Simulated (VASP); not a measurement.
# B2Ru (P6/mmm) in VASP: single point with LDA

Aim: the single point of B2Ru with LDA.

Program: VASP 6.6.1. These are calculated values, not measurements. Logs are shortened: lines on timing, memory, paths and dates and some standing lists are left out, and cuts for length are marked.

## Step 1: The cell of the first run

Symmetry: P6/mmm, No. 191, hexagonal system. Conventional cell: a = 2.983 Å, b = 2.983 Å, c = 3.216 Å, α = 90.00°, β = 90.00°, γ = 120.00°. Within 3.3 Å of Ru (site symmetry 6/mmm) lie 12 B at 2.36 Å and 8 Ru at 2.98 to 3.22 Å. Within 2.4 Å of B (site symmetry -6m2) lie 3 B at 1.72 Å and 6 Ru at 2.36 Å.

## Step 2: Single point, LDA

INCAR

```
ALGO = Normal
EDIFF = 1E-6
ENCUT = 500
GGA_COMPAT = False
ISIF = 2
ISMEAR = -1
LASPH = True
LCHARG = True
LELF = True
LREAL = False
LVHAR = True
LWAVE = False
NBANDS = 17
NELM = 120
PREC = Accurate
SIGMA = 0.05
```

KPOINTS

```
k-points
0
Gamma
  17 17 13
```

POSCAR

```
B2Ru
1.0
    2.9833233745      0.0000000000      0.0000000000
   -1.4916616873      2.5836338300      0.0000000000
    0.0000000000      0.0000000000      3.2163419887
Ru B
1 2
Direct
    0.0000000000      0.0000000000      0.0000000000
    0.3333333333      0.6666666667      0.5000000000
    0.6666666667      0.3333333333      0.5000000000
```

Potentials or basis: VASP PAW LDA potentials, release 64 (Ru_pv, B).

Started as:

```
$ cat potpaw_LDA.64/Ru_pv/POTCAR potpaw_LDA.64/B/POTCAR > POTCAR
$ mpirun -np 1 vasp_std > vasp.out
```

OUTCAR:

```text
EDIFF = 1E-6
   ENCUT = 500
   ISIF = 2
   ISMEAR = -1
   LASPH = True
   LREAL = False
   NELM = 120
   PREC = Accurate

 ion  position               nearest neighbor table
   1  0.000  0.000  0.000-   2 2.36   3 2.36   2 2.36   3 2.36   3 2.36   3 2.36   2 2.36   2 2.36
                             3 2.36   3 2.36   2 2.36   2 2.36
   2  0.333  0.667  0.500-   3 1.72   3 1.72   3 1.72   1 2.36   1 2.36   1 2.36   1 2.36   1 2.36
                             1 2.36
   3  0.667  0.333  0.500-   2 1.72   2 1.72   2 1.72   1 2.36   1 2.36   1 2.36   1 2.36   1 2.36
                             1 2.36

  LATTYP: Found a hexagonal cell.
 ALAT       =     2.9833233745
 C/A-ratio  =     1.0781070588

  Lattice vectors:

 A1 = (   2.9833233745,   0.0000000000,   0.0000000000)
 A2 = (  -1.4916616873,   2.5836338300,   0.0000000000)
 A3 = (   0.0000000000,   0.0000000000,   3.2163419887)

Analysis of symmetry for initial positions (statically):
=====================================================================
 Subroutine PRICEL returns:
 Original cell was already a primitive cell.

 Routine SETGRP: Setting up the symmetry group for a
 hexagonal supercell.

 Subroutine GETGRP returns: Found 24 space group operations
 (whereof 24 operations were pure point group operations)
 out of a pool of 24 trial point group operations.

The static configuration has the point symmetry D_6h.

Analysis of symmetry for dynamics (positions and initial velocities):
=====================================================================
 Subroutine PRICEL returns:
 Original cell was already a primitive cell.

 Routine SETGRP: Setting up the symmetry group for a
 hexagonal supercell.

 Subroutine GETGRP returns: Found 24 space group operations
 (whereof 24 operations were pure point group operations)
 out of a pool of 24 trial point group operations.

The dynamic configuration has the point symmetry D_6h.

 Subroutine INISYM returns: Found 24 space group operations
 (whereof 24 operations are pure point group operations),
 and found     1 'primitive' translations

----------------------------------------------------------------------------------------

                                     Primitive cell

  volume of cell :      24.7910

  direct lattice vectors                    reciprocal lattice vectors
     2.983323374  0.000000000  0.000000000     0.335196650  0.193525876  0.000000000
    -1.491661687  2.583633830  0.000000000     0.000000000  0.387051752  0.000000000
     0.000000000  0.000000000  3.216341989     0.000000000  0.000000000  0.310912211

  length of vectors
     2.983323374  2.983323375  3.216341989     0.387051752  0.387051752  0.310912211

  position of ions in fractional coordinates (direct lattice)
     0.000000000  0.000000000  0.000000000
     0.333333333  0.666666667  0.500000000
     0.666666667  0.333333333  0.500000000

  ion indices of the primitive-cell ions
   primitive index   ion index
                 1           1
                 2           2
                 3           3

----------------------------------------------------------------------------------------

 KPOINTS: k-points

Automatic generation of k-mesh.
 Grid dimensions read from file:
 generate k-points for:   17   17   13

 Generating k-lattice:

  Cartesian coordinates                     Fractional coordinates (reciprocal lattice)
     0.019717450  0.011383875  0.000000000     0.058823529  0.000000000  0.000000000
     0.000000000  0.022767750  0.000000000     0.000000000  0.058823529  0.000000000
     0.000000000  0.000000000  0.023916324     0.000000000  0.000000000  0.076923077

  Length of vectors
     0.022767750  0.022767750  0.023916324

  Shift w.r.t. Gamma in fractional coordinates (k-lattice)
     0.000000000  0.000000000  0.000000000

 Subroutine IBZKPT returns following result:
 ===========================================

 Found    231 irreducible k-points:

 Following reciprocal coordinates:
            Coordinates               Weight
  0.000000  0.000000  0.000000      1.000000
  0.058824  0.000000  0.000000      6.000000
  0.117647  0.000000  0.000000      6.000000
  0.176471  0.000000  0.000000      6.000000
  0.235294  0.000000  0.000000      6.000000
  0.294118  0.000000  0.000000      6.000000
[... 16 lines left out ...]
  0.411765  0.117647  0.000000     12.000000
  0.176471  0.176471  0.000000      6.000000
 [... further k-points ...]
   k-points           NKPTS =    231   k-points in BZ     NKDIM =    231   number of bands    NBANDS=     17
   number of dos      NEDOS =    301   number of ions     NIONS =      3
   total plane-waves  NPLWV =  13824
   dimension x,y,z NGX =    24 NGY =   24 NGZ =   24
   dimension x,y,z NGXF=    48 NGYF=   48 NGZF=   48
   ions per type =               1   2
   NGX,Y,Z   is equivalent  to a cutoff of  13.37, 13.37, 12.41 a.u.
   NGXF,Y,Z  is equivalent  to a cutoff of  26.75, 26.75, 24.81 a.u.
 SYSTEM =  unknown system
   PREC   = accura    normal or accurate (medium, high low for compatibility)
   ISTART =      0    job   : 0-new  1-cont  2-samecut
   ICHARG =      2    charge: 1-file 2-atom 10-const
   ISPIN  =      1    spin polarized calculation?
   LNONCOLLINEAR =      F non collinear calculations
   LSORBIT =      F    spin-orbit coupling
   LASPH  =      T    aspherical Exc in radial PAW
   ENCUT  =  500.0 eV  36.75 Ry    6.06 a.u.   5.44  5.44  5.86*2*pi/ulx,y,z
   NELM   =    120;   NELMIN=  2; NELMDL= -5     # of ELM steps
   EDIFF  = 0.1E-05   stopping-criterion for ELM
   LREAL  =      F    real-space projection
   EDIFFG = 0.1E-04   stopping-criterion for IOM
   NSW    =      0    number of steps for IOM
   IBRION =     -1    ionic relax: 0-MD 1-quasi-New 2-CG
   NFREE  =      0    steps in history (QN), initial steepest desc. (CG)
   ISIF   =      2    stress and relaxation
   ISYM   =      2    0-nonsym 1-usesym 2-fastsym
   POTIM  = 0.5000    time-step for ionic-motion
   TEBEG  =    0.0;   TEEND  =   0.0 temperature during run
   PSTRESS=    0.0 pullay stress
   NELECT =      20.0000    total number of electrons
   NUPDOWN=      -1.0000    fix difference up-down
   EMIN   =  10.00;   EMAX   =-10.00  energy-range for DOS
   EFERMI =   0.00;   METHOD = LEGACY
   ISMEAR =    -1;   SIGMA  =   0.05  broadening in eV -4-tet -1-fermi 0-gaus
   EFERMI_NEDOS =   21; number of points for ismear=-14 and -15
   IALGO  =     38    algorithm
   IMIX   =      4    mixing-type and parameters
     AMIX     =   0.40;   BMIX     =  1.00
     AMIX_MAG =   1.60;   BMIX_MAG =  1.00
  volume/ion in A,a.u.               =       8.26        55.77
  Fermi-wavevector in a.u.,A,eV,Ry     =   1.524007  2.879956 31.600860  2.322598
  Thomas-Fermi vector in A             =   2.632373
   LORBIT       =      0    0 simple, 1 ext, 2 COOP (PROOUT), +10 PAW based schemes
   GGA     = CA    functional components
   LHFCALC =     F    Hartree Fock is set to
   AEXX    =    0.0000 exact exchange contribution
   IVDW    =     0    specifies the selected vdW correction
   LEPSILON=     F    determine dielectric tensor
   LRPA    =     F    only Hartree local field effects (RPA)
 non-spin polarized calculation
  energy-cutoff  :      500.00
  volume of cell :       24.79
 maximum number of plane-waves:       654
 NGX is ok and might be reduce to    24

 number of electron      20.0000005 magnetization

 Free energy of the ion-electron system (eV)
  ---------------------------------------------------
  ext. energy  EPLUGINS =         0.00000000
  ---------------------------------------------------
  free energy    TOTEN  =       -25.19304281 eV

  energy without entropy =      -25.17666216  energy(sigma->0) =      -25.18485249

 E-fermi :  12.0097     XC(G=0): -13.8020

 val. band max:       12.0095884545   @ k =   0.2353   0.0000   0.0000
 cond. band min:      12.0121112782   @ k =   0.2941   0.0588   0.0000
 fundamental gap:      0.0025228237
 Fermi energy:        12.0097473176

 k-point     1 :       0.0000    0.0000    0.0000
  band No.  band energies     occupation
      1     -31.1868      2.00000
      2     -30.9386      2.00000
      3     -30.9386      2.00000
      4      -2.8239      2.00000
      5       6.7324      2.00000
      6       7.0583      2.00000
[... 9 lines left out ...]
     16      20.1176      0.00000
     17      20.9397      0.00000

 k-point     2 :       0.0588    0.0000    0.0000
  band No.  band energies     occupation
      1     -31.1851      2.00000
      2     -30.9496      2.00000
      3     -30.9413      2.00000
      4      -2.7541      2.00000
      5       6.7759      2.00000
      6       6.9220      2.00000
[... 9 lines left out ...]
     16      20.1927      0.00000
     17      20.6731      0.00000

 k-point     3 :       0.1176    0.0000    0.0000
  band No.  band energies     occupation
      1     -31.1803      2.00000
      2     -30.9810      2.00000
      3     -30.9488      2.00000
      4      -2.5471      2.00000
      5       6.5309      2.00000
      6       6.9007      2.00000
[... 9 lines left out ...]
     16      20.0220      0.00000
     17      20.4000      0.00000

 k-point     4 :       0.1765    0.0000    0.0000
  band No.  band energies     occupation
      1     -31.1731      2.00000
      2     -31.0283      2.00000
      3     -30.9602      2.00000
      4      -2.2097      2.00000
      5       5.9589      2.00000
      6       7.0438      2.00000
[... 9 lines left out ...]
     16      20.1306      0.00000
     17      20.6827      0.00000

 k-point     5 :       0.2353    0.0000    0.0000
  band No.  band energies     occupation
      1     -31.1644      2.00000
      2     -31.0850      2.00000
      3     -30.9739      2.00000
      4      -1.7525      2.00000
      5       5.2610      2.00000
      6       6.8439      2.00000
[... 9 lines left out ...]
     16      21.1889      0.00000
     17      21.3574      0.00000

 k-point     6 :       0.2941    0.0000    0.0000
  band No.  band energies     occupation
      1     -31.1553      2.00000
      2     -31.1431      2.00000
      3     -30.9880      2.00000
      4      -1.1892      2.00000
      5       4.4819      2.00000
      6       6.4913      2.00000
[... 9 lines left out ...]
     16      22.3538      0.00000
     17      22.7857      0.00000

 k-point     7 :       0.3529   -0.0000    0.0000
  band No.  band energies     occupation
      1     -31.1950      2.00000
      2     -31.1472      2.00000
      3     -31.0007      2.00000
      4      -0.5363      2.00000
      5       3.6539      2.00000
      6       6.2267      2.00000
[... 9 lines left out ...]
     16      22.3557      0.00000
     17      23.5462      0.00000

 k-point     8 :       0.4118    0.0000    0.0000
  band No.  band energies     occupation
      1     -31.2338      2.00000
      2     -31.1411      2.00000
      3     -31.0102      2.00000
      4       0.1830      2.00000
      5       2.8103      2.00000
      6       6.0509      2.00000
[... 9 lines left out ...]
     16      22.3556      0.00000
     17      24.2172      0.00000
[... 203 lines left out ...]
      1     -31.1610      2.00000
      2     -31.0982      2.00000
      3     -30.9879      2.00000
      4      -1.5586      2.00000
      5       5.1672      2.00000
      6       6.6504      2.00000
[... 9 lines left out ...]
     16      21.0686      0.00000
     17      22.4124      0.00000

 k-point    20 :       0.2353    0.1176    0.0000
  band No.  band energies     occupation
      1     -31.1526      2.00000
      2     -31.1474      2.00000
      3     -31.0061      2.00000
      4      -0.9996      2.00000
      5       4.4924      2.00000
      6       6.3475      2.00000
[... 9 lines left out ...]
     16      21.6957      0.00000
     17      22.3571      0.00000

 k-point    21 :       0.2941    0.1176    0.0000
  band No.  band energies     occupation
      1     -31.1912      2.00000
      2     -31.1450      2.00000
      3     -31.0225      2.00000
      4      -0.3490      2.00000
      5       3.7342      2.00000
      6       6.0467      2.00000
[... 9 lines left out ...]
     16      22.3552      0.00000
     17      22.7537      0.00000

 k-point    22 :       0.3529    0.1176    0.0000
  band No.  band energies     occupation
      1     -31.2240      2.00000
      2     -31.1393      2.00000
      3     -31.0349      2.00000
      4       0.3721      2.00000
      5       2.9254      2.00000
      6       5.8175      2.00000
[... 9 lines left out ...]
     16      22.3555      0.00000
     17      23.6455      0.00000

 k-point    23 :       0.4118    0.1176    0.0000
  band No.  band energies     occupation
      1     -31.2416      2.00000
      2     -31.1362      2.00000
      3     -31.0415      2.00000
      4       1.1046      2.00000
      5       2.1429      2.00000
      6       5.6962      2.00000
[... 9 lines left out ...]
     16      22.3556      0.00000
     17      24.1260      0.00000

 k-point    24 :       0.1765    0.1765    0.0000
  band No.  band energies     occupation
      1     -31.1533      2.00000
      2     -31.1376      2.00000
      3     -31.0101      2.00000
      4      -1.0578      2.00000
      5       4.6882      2.00000
      6       6.1575      2.00000
[... 9 lines left out ...]
     16      21.2645      0.00000
     17      22.3572      0.00000

 [... further k-points ...]

------------------------ aborting loop because EDIFF is reached ----------------------------------------

  FORCE on cell =-STRESS in cart. coord.  units (eV):
  Direction    XX          YY          ZZ          XY          YZ          ZX
  --------------------------------------------------------------------------------------
  -------------------------------------------------------------------------------------
  Total        0.1144186      0.1144186      0.1359880     -0.0000000     -0.0000000     -0.0000000
  in kB        7.3945814      7.3945814      8.7885610     -0.0000000     -0.0000000     -0.0000000
  external PRESSURE =       7.8592412 kB  Pullay stress =       0.0000000 kB

 VOLUME and BASIS-vectors are now :
 -----------------------------------------------------------------------------
  energy-cutoff  :      500.00
  volume of cell :       24.79
      direct lattice vectors                 reciprocal lattice vectors
     2.983323374  0.000000000  0.000000000     0.335196650  0.193525876  0.000000000
    -1.491661687  2.583633830  0.000000000     0.000000000  0.387051752  0.000000000
     0.000000000  0.000000000  3.216341989     0.000000000  0.000000000  0.310912211

 POSITION                                       TOTAL-FORCE (eV/Angst)
 -----------------------------------------------------------------------------------
      0.00000      0.00000      0.00000        -0.000000      0.000000      0.000000
     -0.00000      1.72242      1.60817         0.000000      0.000000      0.000000
      1.49166      0.86121      1.60817        -0.000000      0.000000      0.000000
 -----------------------------------------------------------------------------------
    total drift:                               -0.000000      0.000000      0.000000

  FREE ENERGIE OF THE ION-ELECTRON SYSTEM (eV)
  ---------------------------------------------------
  free  energy   TOTEN  =       -25.1930428140 eV

  energy  without entropy=      -25.1766621571  energy(sigma->0) =      -25.18485249
```

It took 45 s on 1 thread of Intel Xeon (Emerald Rapids), shared host; peak memory 0.2 GiB.

What came out:

* Free energy: -25.1930 eV
* Pressure: 0.8 GPa
* Band gap on the k mesh: zero (bands 10 and 11 overlap by 3.25 eV)

Levels at points of the mesh, in eV from the Fermi level:
| k point | band 8 | band 9 | band 10 | band 11 | band 12 | band 13 |
| --- | --- | --- | --- | --- | --- | --- |
| (0.00, 0.00, 0.00) | -3.53 | -1.48 | -1.48 | 1.79 | 1.79 | 4.95 |
